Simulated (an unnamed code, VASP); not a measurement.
Two plane-wave programs on SiO2

```
Si O
1.0
     7.32706    0.00000    0.00000
     0.00000    7.32706    0.00000
     0.00000    0.00000    7.32706
Si O
8 16
Direct
  0.26571 0.26571 0.26571
  0.23429 0.73429 0.76571
  0.76571 0.23429 0.73429
  0.73429 0.76571 0.23429
  0.01240 0.01240 0.01240
  0.48760 0.98760 0.51240
  0.51240 0.48760 0.98760
  0.98760 0.51240 0.48760
  0.13905 0.13905 0.13905
  0.36095 0.86095 0.63905
  0.63905 0.36095 0.86095
  0.86095 0.63905 0.36095
  0.63689 0.64393 0.07929
  0.86311 0.35607 0.57929
  0.13689 0.85607 0.92071
  0.36311 0.14393 0.42071
  0.07929 0.63689 0.64393
  0.57929 0.86311 0.35607
  0.92071 0.13689 0.85607
  0.42071 0.36311 0.14393
  0.64393 0.07929 0.63689
  0.35607 0.57929 0.86311
  0.85607 0.92071 0.13689
  0.14393 0.42071 0.36311
```

Alike in both runs: functional r2SCAN; k mesh 4 × 4 × 4; occupations gaussian, width 0.02 eV; no spin polarisation.

The unnamed code relaxed the structure, and its values are those at the end. VASP's run is a single point on that final structure, the one shown.

```csv
,VASP,unnamed code
version,VASP 6.6.1,unnamed code
potentials or method,"VASP PAW PBE potentials, release 64 (Si, O)","scalar-relativistic, plane waves, PAW"
plane-wave cutoff (eV),520,500
valence electrons in the cell,128,128
```

The unnamed code gave:

```
gap on the k mesh at the Fermi level (eV) : 6.14
least direct gap on the mesh (eV)         : 6.15
pressure (GPa)                            : -1.5
rms of the force components (eV/Å)        : 0.003
```

Q: What did VASP give for the same quantities?

A: gap on the k mesh at the Fermi level (eV): 6.14; least direct gap on the mesh (eV): 6.14; pressure (GPa): -1.4; rms of the force components (eV/Å): 0.007.

VASP's potentials were made for PBE, not for r2SCAN. The unnamed code's warnings: stress scf threshold loose.

How long it took:

- unnamed code: 120 s of wall time on 4 threads of an Intel Xeon Platinum 8259CL (Skylake/Cascade Lake), started by `dft run input.yaml --threads 4 --pin off --max-ram 10240MiB --backend cpu --events-out ev --progress --plain --runs-dir out`.

Each time is that of a single run on a shared host, so it is rough. The unnamed code's time covers its whole relaxation, of 6 steps. The unnamed code was a development build. These times show the scale of the cost.
